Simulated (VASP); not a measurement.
# SiO2 (I-42d) in VASP: notebook

SiO2 is run at these levels: LDA; tasks: single point, relaxation of cell and atoms.

Program: VASP 6.6.1. These are calculated values, not measurements. Logs are shortened: lines on timing, memory, paths and dates and some standing lists are left out, and cuts for length are marked.

**1. The cell of the first run**

The structure is tetragonal, space group I-42d (No. 122). Conventional cell: a = 4.929 Å, b = 4.929 Å, c = 7.283 Å, α = 90.00°, β = 90.00°, γ = 90.00°. Within 2.1 Å of Si (site symmetry -4) lie 4 O at 1.61 Å. O (site symmetry 2) has 2 Si at 1.61 Å within 2.1 Å.

**2. Single point, LDA**

Contents of INCAR:

```
SYSTEM = SiO2
ALGO = Normal
EDIFF = 1E-6
ENCUT = 600
GGA_COMPAT = .FALSE.
ISIF = 2
ISMEAR = 0
LASPH = .TRUE.
LCHARG = .FALSE.
LREAL = .FALSE.
LWAVE = .FALSE.
NBANDS = 25
NELM = 120
PREC = Accurate
SIGMA = 0.01
```

Contents of KPOINTS:

```
k-points
0
G
  6 6 6
  0 0 0
```

Contents of POSCAR:

```
SiO2
1.0
   -2.4644182068      2.4644182068      3.6415880013
    2.4644182068     -2.4644182068      3.6415880013
    2.4644182068      2.4644182068     -3.6415880013
Si O
2 4
Direct
    0.0000000000      0.0000000000      0.0000000000
    0.7500000000      0.2500000000      0.5000000000
    0.9738761264      0.6250000000      0.8488761264
    0.3750000000      0.2238761264      0.3488761264
    0.7761238736      0.1250000000      0.1511238736
    0.8750000000      0.0261238736      0.6511238736
```

Potentials or basis: VASP PAW LDA potentials, release 64 (Si, O).

Run with:

```sh
$ cat potpaw_LDA.64/Si/POTCAR potpaw_LDA.64/O/POTCAR > POTCAR
$ mpirun -np 1 vasp_std > vasp.out
```

OUTCAR:

```text
SYSTEM = SiO2
   EDIFF = 1E-6
   ENCUT = 600
   ISIF = 2
   ISMEAR = 0
   LASPH = .TRUE.
   LREAL = .FALSE.
   NELM = 120
   PREC = Accurate

 ion  position               nearest neighbor table
   1  0.000  0.000  0.000-   3 1.61   5 1.61   6 1.61   4 1.61   2 3.06   2 3.06   2 3.06   2 3.06

   2  0.750  0.250  0.500-   4 1.61   5 1.61   6 1.61   3 1.61   1 3.06   1 3.06   1 3.06   1 3.06

   3  0.974  0.625  0.849-   1 1.61   2 1.61
   4  0.375  0.224  0.349-   2 1.61   1 1.61
   5  0.776  0.125  0.151-   1 1.61   2 1.61
   6  0.875  0.026  0.651-   1 1.61   2 1.61

  LATTYP: Found a body centered tetragonal cell.
 ALAT       =     4.9288364136
 C/A-ratio  =     1.4776664087

  Lattice vectors:

 A1 = (  -2.4644182068,   2.4644182068,   3.6415880013)
 A2 = (   2.4644182068,  -2.4644182068,   3.6415880013)
 A3 = (   2.4644182068,   2.4644182068,  -3.6415880013)

Analysis of symmetry for initial positions (statically):
=====================================================================
 Subroutine PRICEL returns:
 Original cell was already a primitive cell.

 Routine SETGRP: Setting up the symmetry group for a
 body centered tetragonal supercell.

 Subroutine GETGRP returns: Found  8 space group operations
 (whereof  4 operations were pure point group operations)
 out of a pool of 16 trial point group operations.

The static configuration has the point symmetry S_4 .
 The point group associated with its full space group is D_2d.

Analysis of symmetry for dynamics (positions and initial velocities):
=====================================================================
 Subroutine PRICEL returns:
 Original cell was already a primitive cell.

 Routine SETGRP: Setting up the symmetry group for a
 body centered tetragonal supercell.

 Subroutine GETGRP returns: Found  8 space group operations
 (whereof  4 operations were pure point group operations)
 out of a pool of 16 trial point group operations.

The dynamic configuration has the point symmetry S_4 .
 The point group associated with its full space group is D_2d.

 Subroutine INISYM returns: Found  8 space group operations
 (whereof  4 operations are pure point group operations),
 and found     1 'primitive' translations

----------------------------------------------------------------------------------------

                                     Primitive cell

  volume of cell :      88.4667

  direct lattice vectors                    reciprocal lattice vectors
    -2.464418207  2.464418207  3.641588001     0.000000000  0.202887642  0.137302737
     2.464418207 -2.464418207  3.641588001     0.202887642  0.000000000  0.137302737
     2.464418207  2.464418207 -3.641588001     0.202887642  0.202887642  0.000000000

  length of vectors
     5.040622716  5.040622716  5.040622716     0.244980483  0.244980483  0.286926456

  position of ions in fractional coordinates (direct lattice)
     0.000000000  0.000000000  0.000000000
     0.750000000  0.250000000  0.500000000
     0.973876126  0.625000000  0.848876126
     0.375000000  0.223876126  0.348876126
     0.776123874  0.125000000  0.151123874
     0.875000000  0.026123874  0.651123874

  ion indices of the primitive-cell ions
   primitive index   ion index
                 1           1
                 2           2
                 3           3
                 4           4
                 5           5
                 6           6

----------------------------------------------------------------------------------------

 KPOINTS: k-points

Automatic generation of k-mesh.
 Grid dimensions read from file:
 generate k-points for:    6    6    6

 Generating k-lattice:

  Cartesian coordinates                     Fractional coordinates (reciprocal lattice)
     0.000000000  0.033814607  0.022883790     0.166666667  0.000000000  0.000000000
     0.033814607  0.000000000  0.022883790     0.000000000  0.166666667  0.000000000
     0.033814607  0.033814607  0.000000000     0.000000000  0.000000000  0.166666667

  Length of vectors
     0.040830081  0.040830081  0.047821076

  Shift w.r.t. Gamma in fractional coordinates (k-lattice)
     0.000000000  0.000000000  0.000000000

 Subroutine IBZKPT returns following result:
 ===========================================

 Found     30 irreducible k-points:

 Following reciprocal coordinates:
            Coordinates               Weight
  0.000000  0.000000  0.000000      1.000000
  0.166667 -0.000000  0.000000      8.000000
  0.333333 -0.000000  0.000000      8.000000
  0.500000  0.000000  0.000000      4.000000
  0.166667  0.166667  0.000000      8.000000
  0.333333  0.166667  0.000000     16.000000
[... 16 lines left out ...]
 -0.333333 -0.333333  0.166667      8.000000
 -0.166667 -0.333333  0.166667      8.000000
 [... further k-points ...]
   k-points           NKPTS =     30   k-points in BZ     NKDIM =     30   number of bands    NBANDS=     25
   number of dos      NEDOS =    301   number of ions     NIONS =      6
   total plane-waves  NPLWV =  64000
   dimension x,y,z NGX =    40 NGY =   40 NGZ =   40
   dimension x,y,z NGXF=    80 NGYF=   80 NGZF=   80
   ions per type =               2   4
   NGX,Y,Z   is equivalent  to a cutoff of  13.19, 13.19, 13.19 a.u.
   NGXF,Y,Z  is equivalent  to a cutoff of  26.38, 26.38, 26.38 a.u.
 SYSTEM =  SiO2
   PREC   = accura    normal or accurate (medium, high low for compatibility)
   ISTART =      0    job   : 0-new  1-cont  2-samecut
   ICHARG =      2    charge: 1-file 2-atom 10-const
   ISPIN  =      1    spin polarized calculation?
   LNONCOLLINEAR =      F non collinear calculations
   LSORBIT =      F    spin-orbit coupling
   LASPH  =      T    aspherical Exc in radial PAW
   ENCUT  =  600.0 eV  44.10 Ry    6.64 a.u.  10.07 10.07 10.07*2*pi/ulx,y,z
   NELM   =    120;   NELMIN=  2; NELMDL= -5     # of ELM steps
   EDIFF  = 0.1E-05   stopping-criterion for ELM
   LREAL  =      F    real-space projection
   EDIFFG = 0.1E-04   stopping-criterion for IOM
   NSW    =      0    number of steps for IOM
   IBRION =     -1    ionic relax: 0-MD 1-quasi-New 2-CG
   NFREE  =      0    steps in history (QN), initial steepest desc. (CG)
   ISIF   =      2    stress and relaxation
   ISYM   =      2    0-nonsym 1-usesym 2-fastsym
   POTIM  = 0.5000    time-step for ionic-motion
   TEBEG  =    0.0;   TEEND  =   0.0 temperature during run
   PSTRESS=    0.0 pullay stress
   NELECT =      32.0000    total number of electrons
   NUPDOWN=      -1.0000    fix difference up-down
   EMIN   =  10.00;   EMAX   =-10.00  energy-range for DOS
   EFERMI =   0.00;   METHOD = LEGACY
   ISMEAR =     0;   SIGMA  =   0.01  broadening in eV -4-tet -1-fermi 0-gaus
   EFERMI_NEDOS =   21; number of points for ismear=-14 and -15
   IALGO  =     38    algorithm
   IMIX   =      4    mixing-type and parameters
     AMIX     =   0.40;   BMIX     =  1.00
     AMIX_MAG =   1.60;   BMIX_MAG =  1.00
  volume/ion in A,a.u.               =      14.74        99.50
  Fermi-wavevector in a.u.,A,eV,Ry     =   1.166447  2.204265 18.512063  1.360598
  Thomas-Fermi vector in A             =   2.302960
   LORBIT       =      0    0 simple, 1 ext, 2 COOP (PROOUT), +10 PAW based schemes
   GGA     = CA    functional components
   LHFCALC =     F    Hartree Fock is set to
   AEXX    =    0.0000 exact exchange contribution
   IVDW    =     0    specifies the selected vdW correction
   LEPSILON=     F    determine dielectric tensor
   LRPA    =     F    only Hartree local field effects (RPA)
 non-spin polarized calculation
 Gauss-broadening in eV      SIGMA  =   0.01
  energy-cutoff  :      600.00
  volume of cell :       88.47
 maximum number of plane-waves:      2978
   NGX = 21   NGY = 21   NGZ = 21

 number of electron      32.0000009 magnetization

 Free energy of the ion-electron system (eV)
  ---------------------------------------------------
  ext. energy  EPLUGINS =         0.00000000
  ---------------------------------------------------
  free energy    TOTEN  =       -51.89366970 eV

  energy without entropy =      -51.89366970  energy(sigma->0) =      -51.89366970

 E-fermi :  -0.4619     XC(G=0):  -8.8038

 val. band max:       -0.6008340992   @ k =   0.0000   0.0000   0.0000
 cond. band min:       5.1621064553   @ k =   0.0000   0.0000   0.0000
 fundamental gap:      5.7629405545
 Fermi energy:        -0.4618962331

 k-point     1 :       0.0000    0.0000    0.0000
  band No.  band energies     occupation
      1     -19.6167      2.00000
      2     -17.4325      2.00000
      3     -17.4325      2.00000
      4     -17.3679      2.00000
      5      -9.8703      2.00000
      6      -6.1942      2.00000
[... 17 lines left out ...]
     24      12.1739      0.00000
     25      12.8854      0.00000

 k-point     2 :       0.1667   -0.0000    0.0000
  band No.  band energies     occupation
      1     -19.5306      2.00000
      2     -17.5679      2.00000
      3     -17.4381      2.00000
      4     -17.3905      2.00000
      5      -9.6505      2.00000
      6      -6.2552      2.00000
[... 17 lines left out ...]
     24      12.2004      0.00000
     25      12.6820      0.00000

 k-point     3 :       0.3333   -0.0000    0.0000
  band No.  band energies     occupation
      1     -19.3121      2.00000
      2     -17.9095      2.00000
      3     -17.4476      2.00000
      4     -17.4059      2.00000
      5      -9.1551      2.00000
      6      -6.4767      2.00000
[... 552 lines left out ...]
 k-point    23 :      -0.3333   -0.3333    0.1667
  band No.  band energies     occupation
      1     -19.0984      2.00000
      2     -18.1707      2.00000
      3     -17.4644      2.00000
      4     -17.4457      2.00000
      5      -8.6323      2.00000
      6      -6.8691      2.00000
[... 17 lines left out ...]
     24      12.5024      0.00000
     25      13.0211      0.00000

 k-point    24 :      -0.1667   -0.3333    0.1667
  band No.  band energies     occupation
      1     -19.3143      2.00000
      2     -17.8787      2.00000
      3     -17.4518      2.00000
      4     -17.4384      2.00000
      5      -9.1078      2.00000
      6      -6.4580      2.00000
[... 17 lines left out ...]
     24      12.3365      0.00000
     25      12.8583      0.00000

 [... further k-points ...]

------------------------ aborting loop because EDIFF is reached ----------------------------------------

  FORCE on cell =-STRESS in cart. coord.  units (eV):
  Direction    XX          YY          ZZ          XY          YZ          ZX
  --------------------------------------------------------------------------------------
  -------------------------------------------------------------------------------------
  Total        0.1521199      0.1521199      0.1826230      0.0000000      0.0000000      0.0000000
  in kB        2.7549717      2.7549717      3.3073975      0.0000000      0.0000000      0.0000000
  external PRESSURE =       2.9391136 kB  Pullay stress =       0.0000000 kB

 VOLUME and BASIS-vectors are now :
 -----------------------------------------------------------------------------
  energy-cutoff  :      600.00
  volume of cell :       88.47
      direct lattice vectors                 reciprocal lattice vectors
    -2.464418207  2.464418207  3.641588001     0.000000000  0.202887642  0.137302737
     2.464418207 -2.464418207  3.641588001     0.202887642  0.000000000  0.137302737
     2.464418207  2.464418207 -3.641588001     0.202887642  0.202887642  0.000000000

 POSITION                                       TOTAL-FORCE (eV/Angst)
 -----------------------------------------------------------------------------------
      0.00000      0.00000      0.00000         0.000000      0.000000     -0.000000
     -0.00000      2.46442      1.82079         0.000000      0.000000      0.000000
      1.23221      2.95176      2.73119         0.000000      0.022368     -0.000000
      0.48734      1.23221      0.91040         0.022368      0.000000     -0.000000
     -1.23221      1.97707      2.73119         0.000000     -0.022368      0.000000
     -0.48734      3.69663      0.91040        -0.022368      0.000000      0.000000
 -----------------------------------------------------------------------------------
    total drift:                                0.000001      0.000001      0.000000

  FREE ENERGIE OF THE ION-ELECTRON SYSTEM (eV)
  ---------------------------------------------------
  free  energy   TOTEN  =       -51.8936696966 eV

  energy  without entropy=      -51.8936696966  energy(sigma->0) =      -51.89366970
```

Run time: 2.7 min. Hardware: 1 thread of Oxide Virtual Turin-like, shared host; peak memory 0.19 GiB.

Results:

| Quantity | Value |
| --- | --- |
| Free energy | -51.8937 eV |
| Pressure | 0.3 GPa |
| Largest force | 0.022 eV/Å |
| Band gap on the k mesh | 5.76 eV |

Forces on the atoms (eV/Å):
```
Si   0.000  0.000  0.000
Si   0.000  0.000  0.000
O    0.000  0.022  0.000
O    0.022  0.000  0.000
O    0.000 -0.022  0.000
O   -0.022  0.000  0.000
```

Levels at points of the mesh, in eV from the valence-band top:
| k point | band 12 | band 13 | band 14 | band 15 | band 16 | band 17 | band 18 | band 19 | band 20 | band 21 |
| --- | --- | --- | --- | --- | --- | --- | --- | --- | --- | --- |
| (0.00, 0.00, 0.00) | -1.63 | -1.57 | -0.69 | 0.00 | 0.00 | 5.76 | 8.60 | 10.56 | 10.56 | 10.69 |
| (0.50, 0.00, 0.00) | -1.66 | -1.53 | -0.79 | -0.49 | -0.15 | 8.16 | 8.74 | 9.49 | 10.08 | 10.69 |
| (0.50, 0.50, 0.00) | -2.13 | -0.99 | -0.99 | -0.33 | -0.33 | 8.97 | 8.97 | 10.09 | 10.09 | 11.00 |
| (0.50, 0.50, 0.50) | -2.13 | -1.50 | -1.50 | -0.32 | -0.32 | 8.73 | 8.73 | 10.04 | 10.04 | 11.64 |

A k mesh can miss the band edges.

(Continued in part 2 of 2.)
